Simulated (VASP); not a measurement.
## Mn: single point with PBEsol

Crystal: Mn.

```
Mn
1.0
     2.48365    0.00000    0.00000
    -1.24182    2.15090    0.00000
     0.00000    0.00000    4.14698
Mn
2
Direct
  0.66667 0.33333 0.75000
  0.33333 0.66667 0.25000
```

This cell differs from its parent crystal: strain +0.000 along x and y, +0.030 along z.

```
Program             : VASP 6.6.1
Task                : single point
Functional          : PBEsol
Potentials or basis : VASP PAW PBE potentials, release 64 (Mn_pv)
Cutoff              : 520 eV
k mesh              : 21 × 21 × 12
Occupations         : gaussian, width 0.15 eV
Spin                : no spin polarisation
```

* Pressure: -18.6 GPa
* Band gap on the k mesh: zero (band 13 reaches 10.73 eV, above the bottom of band 14 at 8.87 eV)

Stress tensor (GPa, compression positive):
```
-15.21   0.00   0.00
  0.00 -15.21   0.00
  0.00   0.00 -25.47
```

Levels at points of the mesh, in eV from the Fermi level:
```tsv
k point	band 9	band 10	band 11	band 12	band 13	band 14	band 15	band 16	band 17	band 18
(0.00, 0.00, 0.00)	-1.17	-0.90	-0.90	-0.50	-0.50	0.16	0.16	0.30	1.51	1.51
(0.00, 0.00, 0.50)	-1.65	-1.65	-0.94	-0.94	-0.94	-0.94	1.11	1.11	1.11	1.11
```

It took 2.6 min on 1 thread of Intel(R) Xeon(R) Platinum 8375C CPU @ 2.90GHz (Ice Lake), on a shared host, peak memory 0.22 GiB.

Caveat: the cell differs from its parent crystal (strain +0.000 along x and y, +0.030 along z); the PAW data sets were made with another functional, which shifts forces and pressure a little; the run has no spin polarisation. Spin polarisation is off, so any magnetic state and its effect on volume and gap are missing.
